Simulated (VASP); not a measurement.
# NiO (Fm-3m) in VASP: further runs

Runs on NiO. Level: r2SCAN. Tasks: single point.

All numbers are computed with VASP 6.6.1; they aren't measurements. Logs are shortened: lines on timing, memory, paths and dates and some standing lists are left out, and cuts for length are marked.

### 1 The cell of the first run

Symmetry: Fm-3m, No. 225, cubic system. The conventional cell has a = 4.170 Å, b = 4.170 Å, c = 4.170 Å, α = 90.00°, β = 90.00°, γ = 90.00°. Ni (site symmetry m-3m) has 6 O at 2.08 Å within 2.8 Å. O (site symmetry m-3m) has 6 Ni at 2.08 Å within 2.8 Å.

### 2 Single point, r2SCAN

Contents of POSCAR:

```
NiO
1.0
    0.0000000000      2.0850000000      2.0850000000
    2.0850000000      0.0000000000      2.0850000000
    2.0850000000      2.0850000000      0.0000000000
Ni O
1 1
Direct
    0.0000000000      0.0000000000      0.0000000000
    0.5000000000      0.5000000000      0.5000000000
```

Contents of INCAR.step1:

```
ALGO = Normal ; EDIFF = 1E-5
ENCUT = 660 ; GGA = PE
GGA_COMPAT = False ; ISMEAR = -1
LASPH = True ; LCHARG = False
LREAL = False ; LWAVE = True
NBANDS = 15 ; NELM = 120
PREC = Accurate ; SIGMA = 0.1
```

Contents of INCAR.step2:

```
ALGO = Normal ; EDIFF = 1E-6
ENCUT = 660 ; GGA_COMPAT = False
ISIF = 2 ; ISMEAR = -1
ISTART = 1 ; LASPH = True
LCHARG = False ; LMIXTAU = True
LREAL = False ; LWAVE = False
METAGGA = R2SCAN ; NBANDS = 15
NELM = 120 ; PREC = Accurate
SIGMA = 0.1
```

Contents of KPOINTS:

```
k-points
0
Gamma
  3 3 3
```

Potentials or basis: VASP PAW PBE potentials, release 64 (Ni, O).

Started as:

```console
cat potpaw_PBE.64/Ni/POTCAR potpaw_PBE.64/O/POTCAR > POTCAR
cp INCAR.step1 INCAR
mpirun -np 1 vasp_std > vasp.out
cp INCAR.step2 INCAR
mpirun -np 1 vasp_std > vasp.out
```

OUTCAR:

```text
EDIFF = 1E-6
   ENCUT = 660
   ISIF = 2
   ISMEAR = -1
   ISTART = 1
   LASPH = True
   LREAL = False
   METAGGA = R2SCAN
   NELM = 120
   PREC = Accurate

 ion  position               nearest neighbor table
   1  0.000  0.000  0.000-   2 2.08   2 2.08   2 2.08   2 2.08   2 2.08   2 2.08
   2  0.500  0.500  0.500-   1 2.08   1 2.08   1 2.08   1 2.08   1 2.08   1 2.08

  LATTYP: Found a face centered cubic cell.
 ALAT       =     4.1700000000

  Lattice vectors:

 A1 = (   0.0000000000,   2.0850000000,   2.0850000000)
 A2 = (   2.0850000000,   0.0000000000,   2.0850000000)
 A3 = (   2.0850000000,   2.0850000000,   0.0000000000)

Analysis of symmetry for initial positions (statically):
=====================================================================
 Subroutine PRICEL returns:
 Original cell was already a primitive cell.

 Routine SETGRP: Setting up the symmetry group for a
 face centered cubic supercell.

 Subroutine GETGRP returns: Found 48 space group operations
 (whereof 48 operations were pure point group operations)
 out of a pool of 48 trial point group operations.

The static configuration has the point symmetry O_h .

Analysis of symmetry for dynamics (positions and initial velocities):
=====================================================================
 Subroutine PRICEL returns:
 Original cell was already a primitive cell.

 Routine SETGRP: Setting up the symmetry group for a
 face centered cubic supercell.

 Subroutine GETGRP returns: Found 48 space group operations
 (whereof 48 operations were pure point group operations)
 out of a pool of 48 trial point group operations.

The dynamic configuration has the point symmetry O_h .

 Subroutine INISYM returns: Found 48 space group operations
 (whereof 48 operations are pure point group operations),
 and found     1 'primitive' translations

----------------------------------------------------------------------------------------

                                     Primitive cell

  volume of cell :      18.1279

  direct lattice vectors                    reciprocal lattice vectors
     0.000000000  2.085000000  2.085000000    -0.239808153  0.239808153  0.239808153
     2.085000000  0.000000000  2.085000000     0.239808153 -0.239808153  0.239808153
     2.085000000  2.085000000  0.000000000     0.239808153  0.239808153 -0.239808153

  length of vectors
     2.948635278  2.948635278  2.948635278     0.415359906  0.415359906  0.415359906

  position of ions in fractional coordinates (direct lattice)
     0.000000000  0.000000000  0.000000000
     0.500000000  0.500000000  0.500000000

  ion indices of the primitive-cell ions
   primitive index   ion index
                 1           1
                 2           2

----------------------------------------------------------------------------------------

 KPOINTS: k-points

Automatic generation of k-mesh.
 Grid dimensions read from file:
 generate k-points for:    3    3    3

 Generating k-lattice:

  Cartesian coordinates                     Fractional coordinates (reciprocal lattice)
    -0.079936051  0.079936051  0.079936051     0.333333333  0.000000000  0.000000000
     0.079936051 -0.079936051  0.079936051     0.000000000  0.333333333  0.000000000
     0.079936051  0.079936051 -0.079936051     0.000000000  0.000000000  0.333333333

  Length of vectors
     0.138453302  0.138453302  0.138453302

  Shift w.r.t. Gamma in fractional coordinates (k-lattice)
     0.000000000  0.000000000  0.000000000

 Subroutine IBZKPT returns following result:
 ===========================================

 Found      4 irreducible k-points:

 Following reciprocal coordinates:
            Coordinates               Weight
  0.000000  0.000000  0.000000      1.000000
  0.333333  0.000000  0.000000      8.000000
  0.333333  0.333333  0.000000      6.000000
 -0.333333  0.333333  0.000000     12.000000
   k-points           NKPTS =      4   k-points in BZ     NKDIM =      4   number of bands    NBANDS=     15
   number of dos      NEDOS =    301   number of ions     NIONS =      2
   total plane-waves  NPLWV =  21952
   dimension x,y,z NGX =    28 NGY =   28 NGZ =   28
   dimension x,y,z NGXF=    56 NGYF=   56 NGZF=   56
   ions per type =               1   1
   NGX,Y,Z   is equivalent  to a cutoff of  15.79, 15.79, 15.79 a.u.
   NGXF,Y,Z  is equivalent  to a cutoff of  31.57, 31.57, 31.57 a.u.
 SYSTEM =  unknown system
   PREC   = accura    normal or accurate (medium, high low for compatibility)
   ISTART =      1    job   : 0-new  1-cont  2-samecut
   ICHARG =      0    charge: 1-file 2-atom 10-const
   ISPIN  =      1    spin polarized calculation?
   LNONCOLLINEAR =      F non collinear calculations
   LSORBIT =      F    spin-orbit coupling
   LASPH  =      T    aspherical Exc in radial PAW
   ENCUT  =  660.0 eV  48.51 Ry    6.96 a.u.   6.18  6.18  6.18*2*pi/ulx,y,z
   NELM   =    120;   NELMIN=  2; NELMDL=  0     # of ELM steps
   EDIFF  = 0.1E-05   stopping-criterion for ELM
   LREAL  =      F    real-space projection
   EDIFFG = 0.1E-04   stopping-criterion for IOM
   NSW    =      0    number of steps for IOM
   IBRION =     -1    ionic relax: 0-MD 1-quasi-New 2-CG
   NFREE  =      0    steps in history (QN), initial steepest desc. (CG)
   ISIF   =      2    stress and relaxation
   ISYM   =      2    0-nonsym 1-usesym 2-fastsym
   POTIM  = 0.5000    time-step for ionic-motion
   TEBEG  =    0.0;   TEEND  =   0.0 temperature during run
   PSTRESS=    0.0 pullay stress
   NELECT =      16.0000    total number of electrons
   NUPDOWN=      -1.0000    fix difference up-down
   EMIN   =  10.00;   EMAX   =-10.00  energy-range for DOS
   EFERMI =   0.00;   METHOD = LEGACY
   ISMEAR =    -1;   SIGMA  =   0.10  broadening in eV -4-tet -1-fermi 0-gaus
   EFERMI_NEDOS =   21; number of points for ismear=-14 and -15
   IALGO  =     38    algorithm
   IMIX   =      4    mixing-type and parameters
     AMIX     =   0.40;   BMIX     =  1.00
     AMIX_MAG =   1.60;   BMIX_MAG =  1.00
  volume/ion in A,a.u.               =       9.06        61.17
  Fermi-wavevector in a.u.,A,eV,Ry     =   1.570358  2.967547 33.552312  2.466025
  Thomas-Fermi vector in A             =   2.672104
   LORBIT       =      0    0 simple, 1 ext, 2 COOP (PROOUT), +10 PAW based schemes
   METAGGA = R2SCAN    functional components
   LHFCALC =     F    Hartree Fock is set to
   AEXX    =    0.0000 exact exchange contribution
   IVDW    =     0    specifies the selected vdW correction
   LEPSILON=     F    determine dielectric tensor
   LRPA    =     F    only Hartree local field effects (RPA)
 non-spin polarized calculation
  energy-cutoff  :      660.00
  volume of cell :       18.13
 maximum number of plane-waves:       725
 NGX is ok and might be reduce to    28
   NGX = 13   NGY = 13   NGZ = 13

 number of electron      15.9999996 magnetization

 Free energy of the ion-electron system (eV)
  ---------------------------------------------------
  ext. energy  EPLUGINS =         0.00000000
  ---------------------------------------------------
  free energy    TOTEN  =       -19.41067171 eV

  energy without entropy =      -19.37825580  energy(sigma->0) =      -19.39446375

 E-fermi :   8.2900     XC(G=0): -13.4450

 val. band max:        7.6886074219   @ k =   0.3333   0.3333   0.0000
 cond. band min:       8.5669339875   @ k =  -0.3333   0.3333   0.0000
 fundamental gap:      0.8783265656
 Fermi energy:         8.2899662825

 k-point     1 :       0.0000    0.0000    0.0000
  band No.  band energies     occupation
      1     -13.9364      2.00000
      2       4.3476      2.00000
      3       4.3476      2.00000
      4       4.3476      2.00000
      5       5.7141      2.00000
      6       5.7141      2.00000
      7       5.7142      2.00000
      8       6.4375      2.00000
      9       6.4377      2.00000
     10       9.8967      0.00000
     11      26.4576      0.00000
     12      27.5736      0.00000
     13      27.5736      0.00000
     14      27.5736      0.00000
     15      31.5404      0.00000

 k-point     2 :       0.3333    0.0000    0.0000
  band No.  band energies     occupation
      1     -13.0035      2.00000
      2       0.2846      2.00000
      3       2.4566      2.00000
      4       2.4566      2.00000
      5       6.3434      2.00000
      6       6.3434      2.00000
      7       6.5928      2.00000
      8       8.6817      0.03902
      9       8.6818      0.03899
     10      13.5184      0.00000
     11      19.4560      0.00000
     12      23.8945      0.00000
     13      23.8945      0.00000
     14      29.6571      0.00000
     15      32.3336      0.00000

 k-point     3 :       0.3333    0.3333    0.0000
  band No.  band energies     occupation
      1     -12.8766      2.00000
      2       0.5824      2.00000
      3       3.1636      2.00000
      4       3.1636      2.00000
      5       5.0133      2.00000
      6       6.7340      2.00000
      7       6.8232      2.00000
      8       6.8232      2.00000
      9       7.6886      1.99512
     10      14.8632      0.00000
     11      19.8597      0.00000
     12      21.3331      0.00000
     13      25.2756      0.00000
     14      25.2756      0.00000
     15      37.6231      0.00000

 k-point     4 :      -0.3333    0.3333    0.0000
  band No.  band energies     occupation
      1     -12.5158      2.00000
      2       0.6714      2.00000
      3       1.1965      2.00000
      4       2.2851      2.00000
      5       6.2190      2.00000
      6       6.5480      2.00000
      7       6.8457      2.00000
      8       7.5161      1.99913
      9       8.5669      0.11797
     10      17.4280      0.00000
     11      17.7872      0.00000
     12      19.1220      0.00000
     13      24.3345      0.00000
     14      28.8847      0.00000
     15      33.0497      0.00000

------------------------ aborting loop because EDIFF is reached ----------------------------------------

  FORCE on cell =-STRESS in cart. coord.  units (eV):
  Direction    XX          YY          ZZ          XY          YZ          ZX
  --------------------------------------------------------------------------------------
  -------------------------------------------------------------------------------------
  Total       -0.9737665     -0.9737665     -0.9737665      0.0000000     -0.0000000     -0.0000000
  in kB      -86.0631463    -86.0631463    -86.0631463      0.0000000     -0.0000000     -0.0000000
  external PRESSURE =     -86.0631463 kB  Pullay stress =       0.0000000 kB

 VOLUME and BASIS-vectors are now :
 -----------------------------------------------------------------------------
  energy-cutoff  :      660.00
  volume of cell :       18.13
      direct lattice vectors                 reciprocal lattice vectors
     0.000000000  2.085000000  2.085000000    -0.239808153  0.239808153  0.239808153
     2.085000000  0.000000000  2.085000000     0.239808153 -0.239808153  0.239808153
     2.085000000  2.085000000  0.000000000     0.239808153  0.239808153 -0.239808153

 POSITION                                       TOTAL-FORCE (eV/Angst)
 -----------------------------------------------------------------------------------
      0.00000      0.00000      0.00000         0.000000     -0.000000     -0.000000
      2.08500      2.08500      2.08500        -0.000000      0.000000      0.000000
 -----------------------------------------------------------------------------------
    total drift:                                0.000000      0.000000      0.000000

  FREE ENERGIE OF THE ION-ELECTRON SYSTEM (eV)
  ---------------------------------------------------
  free  energy   TOTEN  =       -19.4106717122 eV

  energy  without entropy=      -19.3782557970  energy(sigma->0) =      -19.39446375
```

It took 35 s on 1 thread of AMD EPYC 7R43 (Zen 3), shared host; peak memory 0.11 GiB.

Results:

```yaml
Free_energy: -19.4107 eV
Pressure: -8.6 GPa
Band_gap_on_the_k_mesh: zero (band 8 reaches 8.68 eV, above the bottom of band 9 at 6.44 eV)
```

Caveat: the k points lie up to 0.87 Å⁻¹ apart; the PAW data sets were made with another functional, which shifts forces and pressure a little; the run has no spin polarisation; semilocal functionals often make such compounds metallic where correlation or magnetic order opens a gap, which also shifts bond lengths.

### 3 Single point, r2SCAN, collinear spin, ferromagnetic start

POSCAR is that of step 2.

Contents of INCAR.step1:

```
  ALGO = Normal
  EDIFF = 1E-5
  ENCUT = 660
  GGA = PE
  GGA_COMPAT = False
  ISMEAR = -1
  ISPIN = 2
  LASPH = True
  LCHARG = False
  LMAXMIX = 4
  LREAL = False
  LWAVE = True
  MAGMOM = 2 0
  NBANDS = 19
  NELM = 200
  PREC = Accurate
  SIGMA = 0.1
```

Contents of INCAR.step2:

```
  ALGO = Normal
  EDIFF = 1E-6
  ENCUT = 660
  GGA_COMPAT = False
  ISIF = 2
  ISMEAR = -1
  ISPIN = 2
  ISTART = 1
  LASPH = True
  LCHARG = False
  LMAXMIX = 4
  LMIXTAU = True
  LORBIT = 11
  LREAL = False
  LWAVE = False
  MAGMOM = 2 0
  METAGGA = R2SCAN
  NBANDS = 19
  NELM = 200
  PREC = Accurate
  SIGMA = 0.1
```

KPOINTS is that of step 2.

Potentials or basis: VASP PAW PBE potentials, release 64 (Ni, O).

Started as:

```console
cat potpaw_PBE.64/Ni/POTCAR potpaw_PBE.64/O/POTCAR > POTCAR
cp INCAR.step1 INCAR
mpirun -np 1 vasp_std > vasp.out
cp INCAR.step2 INCAR
mpirun -np 1 vasp_std > vasp.out
```

OUTCAR:

```text
EDIFF = 1E-6
   ENCUT = 660
   ISIF = 2
   ISMEAR = -1
   ISPIN = 2
   ISTART = 1
   LASPH = True
   LORBIT = 11
   LREAL = False
   METAGGA = R2SCAN
   NELM = 200
   PREC = Accurate

 ion  position               nearest neighbor table
   1  0.000  0.000  0.000-   2 2.08   2 2.08   2 2.08   2 2.08   2 2.08   2 2.08
   2  0.500  0.500  0.500-   1 2.08   1 2.08   1 2.08   1 2.08   1 2.08   1 2.08

  LATTYP: Found a face centered cubic cell.
 ALAT       =     4.1700000000

  Lattice vectors:

 A1 = (   0.0000000000,   2.0850000000,   2.0850000000)
 A2 = (   2.0850000000,   0.0000000000,   2.0850000000)
 A3 = (   2.0850000000,   2.0850000000,   0.0000000000)

Analysis of symmetry for initial positions (statically):
=====================================================================
 Subroutine PRICEL returns:
 Original cell was already a primitive cell.

 Routine SETGRP: Setting up the symmetry group for a
[... 265 lines left out ...]
      3       5.3429      1.00000
      4       5.3430      1.00000
      5       5.5124      1.00000
      6       5.5124      1.00000
[... 65 lines left out ...]
      6       6.1429      1.00000
[... 11 lines left out ...]
     18      41.9105      0.00000
     19      43.5401      0.00000

------------------------ aborting loop because EDIFF is reached ----------------------------------------

  FORCE on cell =-STRESS in cart. coord.  units (eV):
  Direction    XX          YY          ZZ          XY          YZ          ZX
  --------------------------------------------------------------------------------------
  -------------------------------------------------------------------------------------
  Total        0.2960551      0.2960551      0.2960551     -0.0000000      0.0000000      0.0000000
  in kB       26.1658574     26.1658574     26.1658574     -0.0000000      0.0000000      0.0000000
  external PRESSURE =      26.1658574 kB  Pullay stress =       0.0000000 kB

 VOLUME and BASIS-vectors are now :
 -----------------------------------------------------------------------------
  energy-cutoff  :      660.00
  volume of cell :       18.13
      direct lattice vectors                 reciprocal lattice vectors
     0.000000000  2.085000000  2.085000000    -0.239808153  0.239808153  0.239808153
     2.085000000  0.000000000  2.085000000     0.239808153 -0.239808153  0.239808153
     2.085000000  2.085000000  0.000000000     0.239808153  0.239808153 -0.239808153

 POSITION                                       TOTAL-FORCE (eV/Angst)
 -----------------------------------------------------------------------------------
      0.00000      0.00000      0.00000        -0.000000     -0.000000      0.000000
      2.08500      2.08500      2.08500         0.000000      0.000000     -0.000000
 -----------------------------------------------------------------------------------
    total drift:                                0.000000      0.000000      0.000000

  FREE ENERGIE OF THE ION-ELECTRON SYSTEM (eV)
  ---------------------------------------------------
  free  energy   TOTEN  =       -20.0576308922 eV

  energy  without entropy=      -20.0566419425  energy(sigma->0) =      -20.05713642

 total charge

# of ion       s       p       d       tot
------------------------------------------
    1        0.333   0.423   8.175   8.932
    2        1.546   3.513   0.000   5.059
--------------------------------------------------
tot          1.879   3.936   8.175  13.990

 magnetization (x)

# of ion       s       p       d       tot
------------------------------------------
    1        0.010   0.006   1.671   1.687
    2        0.027   0.259   0.000   0.286
--------------------------------------------------
tot          0.037   0.265   1.671   1.973
```

Run time: 65 s. Hardware: 1 thread of AMD EPYC 7R43 (Zen 3), shared host; peak memory 0.13 GiB.

Results:

```
Free energy                                           : -20.0576 eV
Pressure                                              : 2.6 GPa
Band gap on the k mesh                                : 1.14 eV, indirect (least direct gap 2.04 eV)
Net moment                                            : 2.00 μB per cell
Site moments                                          : Ni +1.69; O +0.29 μB
Valence electrons inside the program's atomic spheres : Ni 8.93; O 5.06
```

Caveat: the k points lie up to 0.87 Å⁻¹ apart; the PAW data sets were made with another functional, which shifts forces and pressure a little; a cell with one magnetic atom can't hold antiferromagnetic order, which such compounds often take.
